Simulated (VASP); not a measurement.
Write the native input for VASP 6.6.1 that does the following.

- Task: single point
- Functional: r2SCAN
- Potentials or basis: VASP PAW PBE potentials, release 64 (As, Sb, In_d)
- Cutoff: 550 eV
- k mesh: 4 × 6 × 4
- Occupations: fermi-dirac, width 0.02 eV
- Spin: no spin polarisation
- Dipole correction: no
- Further INCAR settings: ALGO = Normal; EDIFF = 1e-06; NBANDS = 46

Crystal: In4SbAs3.

```
As Sb In
1.0
     7.21964    0.00000    0.00047
     0.00000    4.38894    0.00000
     0.00050    0.00000    7.60672
As Sb In
3 1 4
Direct
  0.99780 0.00000 0.32784
  0.00128 0.50000 0.83770
  0.49916 0.50000 0.16928
  0.50376 0.00000 0.66489
  0.36665 0.00000 0.32053
  0.36750 0.50000 0.84793
  0.86964 0.50000 0.16633
  0.89422 0.00000 0.66550
```

These files were run (other wordings do the same):

POSCAR

```
In4SbAs3
1.0
    7.2196375578      0.0000000000      0.0004729953
    0.0000000000      4.3889437904      0.0000000000
    0.0005021459      0.0000000000      7.6067237610
As Sb In
3 1 4
Direct
   -0.0022049014      0.0000000000      0.3278355857
    0.0012755715      0.5000000000      0.8377005608
    0.4991567378      0.5000000000      0.1692763469
    0.5037628428      0.0000000000      0.6648948696
    0.3666503772      0.0000000000      0.3205289346
    0.3675037888      0.5000000000      0.8479337478
    0.8696393451      0.5000000000      0.1663278499
    0.8942162381      0.0000000000      0.6655021047
```

INCAR.step1

```
SYSTEM = In4SbAs3
  ALGO = Normal
  EDIFF = 1E-5
  ENCUT = 550
  GGA = PE
  GGA_COMPAT = .FALSE.
  ISMEAR = -1
  LASPH = .TRUE.
  LCHARG = .FALSE.
  LREAL = .FALSE.
  LWAVE = .TRUE.
  NBANDS = 46
  NELM = 120
  PREC = Accurate
  SIGMA = 0.02
```

INCAR.step2

```
SYSTEM = In4SbAs3
  ALGO = Normal
  EDIFF = 1E-6
  ENCUT = 550
  GGA_COMPAT = .FALSE.
  ISIF = 2
  ISMEAR = -1
  ISTART = 1
  LASPH = .TRUE.
  LCHARG = .TRUE.
  LELF = .TRUE.
  LMIXTAU = .TRUE.
  LREAL = .FALSE.
  LVHAR = .TRUE.
  LWAVE = .FALSE.
  METAGGA = R2SCAN
  NBANDS = 46
  NELM = 120
  PREC = Accurate
  SIGMA = 0.02
```

KPOINTS

```
k-points
0
G
  4 6 4
  0 0 0
```

Potentials or basis: VASP PAW PBE potentials, release 64 (As, Sb, In_d).

Launch:

```bash
$ cat potpaw_PBE.64/As/POTCAR potpaw_PBE.64/Sb/POTCAR potpaw_PBE.64/In_d/POTCAR > POTCAR
$ cp INCAR.step1 INCAR
$ mpirun -np 1 vasp_std > vasp.out
$ cp INCAR.step2 INCAR
$ mpirun -np 1 vasp_std > vasp.out
```

It gave:

```
Pressure               : 0.0 GPa
Band gap on the k mesh : 0.14 eV
```

Caveat: semilocal functionals underestimate gaps, and a narrow one can read as zero; the PAW data sets were made with another functional, which shifts forces and pressure a little; spin-orbit coupling is left out, which moves the levels of the heavy elements.

Run time: 27 min on 1 thread of Oxide Virtual Turin-like Processor (shared host), peak memory 0.62 GiB.
